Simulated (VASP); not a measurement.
A run of VASP 6.6.1:

INCAR

```
SYSTEM = Zn16Se16F
ALGO = Normal
EDIFF = 1E-6
ENCUT = 520
GGA = PE
GGA_COMPAT = .False.
ISIF = 2
ISMEAR = -1
ISYM = -1
LASPH = .True.
LCHARG = .True.
LELF = .True.
LREAL = Auto
LVHAR = .True.
LWAVE = .False.
NBANDS = 170
NELECT = 296.0
NELM = 120
PREC = Accurate
SIGMA = 0.01
```

KPOINTS

```
explicit points
1
Reciprocal
  0.25000000   0.25000000   0.25000000 1
```

File POSCAR:

```
Zn16Se16F
1.0
   -5.6648850000      5.6648850000     -5.6648850000
    5.6648850000      5.6648850000      5.6648850000
    5.6648850000     -5.6648850000     -5.6648850000
Zn Se F
16 16 1
Direct
   -0.0117369549      0.0032990078      0.0140772496
   -0.0115787876      0.2455623548      0.7454396691
   -0.0115649303      0.4948755359      0.4961198683
   -0.0117185080      0.7635373887      0.2538747918
    0.2418719886      0.0001589617      0.7507171814
    0.2730719158      0.2788396411      0.5294103058
    0.2418521294      0.5001475758      0.2507223006
    0.2106634115      0.7476196781     -0.0018054206
    0.4952836642     -0.0010091997      0.4988570818
    0.4952736905      0.2482813861      0.2495476960
    0.4954307104      0.5170606288      0.0074448113
    0.4954788138      0.7568950649      0.7676590081
    0.7418513350     -0.0268993104      0.2236451402
    0.7418564543      0.2519011419      0.0023175228
    0.7418687228      0.5092859784      0.7598236328
    0.7418579548      0.7517443867      0.5024041088
    0.0343150832      0.0368607659      0.2874277236
   -0.0093130752      0.2509367798     -0.0005856253
   -0.0204416330      0.4929361320      0.7434915272
   -0.0092862432      0.7488573908      0.5015054145
    0.2360702821      0.0047451978      0.0008552689
    0.2476140292      0.2560815445      0.7611053887
    0.2476359185      0.5105496405      0.5066637716
    0.2360772549      0.7502984615      0.2553255715
    0.4930287199      0.0021024257      0.7505718121
    0.5041867575      0.2552605216      0.5058220070
    0.4929968570      0.4999840244      0.2526527017
    0.4493897052      0.7443189932     -0.0050974556
    0.7418541594     -0.0034963640      0.4894085229
    0.7418530120      0.2388533042      0.2470589429
    0.7418759604      0.4995227617      0.0067457680
    0.7418835510      0.7561803991      0.7500058695
    0.7419180619     -0.2095508558      0.0408262480
```

Potentials or basis: VASP PAW PBE potentials, release 64 (Zn, Se, F).

Run with:

```sh
$ cat potpaw_PBE.64/Zn/POTCAR potpaw_PBE.64/Se/POTCAR potpaw_PBE.64/F/POTCAR > POTCAR
$ mpirun -np 1 vasp_std > vasp.out
```

Hardware: 1 thread of Intel(R) Xeon(R) Platinum 8488C (Sapphire Rapids) (shared host).

How long does it take, and how much memory?

Wall time 8.9 min on 1 thread of Intel(R) Xeon(R) Platinum 8488C (Sapphire Rapids), on a shared host, peak memory 0.98 GiB. Counts: scf iterations 22, k points 1.
